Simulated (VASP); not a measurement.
A run of VASP 6.6.1 is set up as follows.

Contents of INCAR:

```
SYSTEM = KCl
PREC = Accurate ; ENCUT = 500
EDIFF = 1E-6 ; ISMEAR = 0
SIGMA = 0.02 ; LREAL = .False.
LASPH = .True. ; NELM = 120
ALGO = Normal ; ISIF = 2
LWAVE = .False. ; LCHARG = .False.
GGA = PE ; NBANDS = 24
GGA_COMPAT = .False.
```

File KPOINTS:

```
Automatic mesh
0
Gamma
  6 6 4
  0 0 0
```

The input POSCAR:

```
KCl
1.0
    4.5324296884      0.0000000000      0.0000000000
    0.0000000000      4.5324296884      0.0000000000
    0.0000000000      0.0000000000      6.3714205998
K Cl
2 2
Direct
    0.0000000000      0.0000000000      0.0000000000
    0.5000000000      0.5000000000      0.5000000000
    0.5000000000      0.5000000000      0.0000000000
    0.0000000000      0.0000000000      0.5000000000
```

Potentials or basis: VASP PAW PBE potentials, release 64 (K_sv, Cl).

Command:

```console
$ cat potpaw_PBE.64/K_sv/POTCAR potpaw_PBE.64/Cl/POTCAR > POTCAR
$ mpirun -np 1 vasp_std > vasp.out
```

Problem. Predict the pressure.

Solution. -0.1 GPa.

Problem. Predict the band gap on the k mesh.

Solution. 5.02 eV.

Stress tensor (GPa, compression positive):
```
-0.17  0.00  0.00
 0.00 -0.17  0.00
 0.00  0.00  0.00
```

A k mesh can miss the band edges.

The PBE single point behind this (4 atoms in its input) took 79 s of wall time on one MPI rank of Intel Xeon 8481C. The host was shared, so the time is rough.
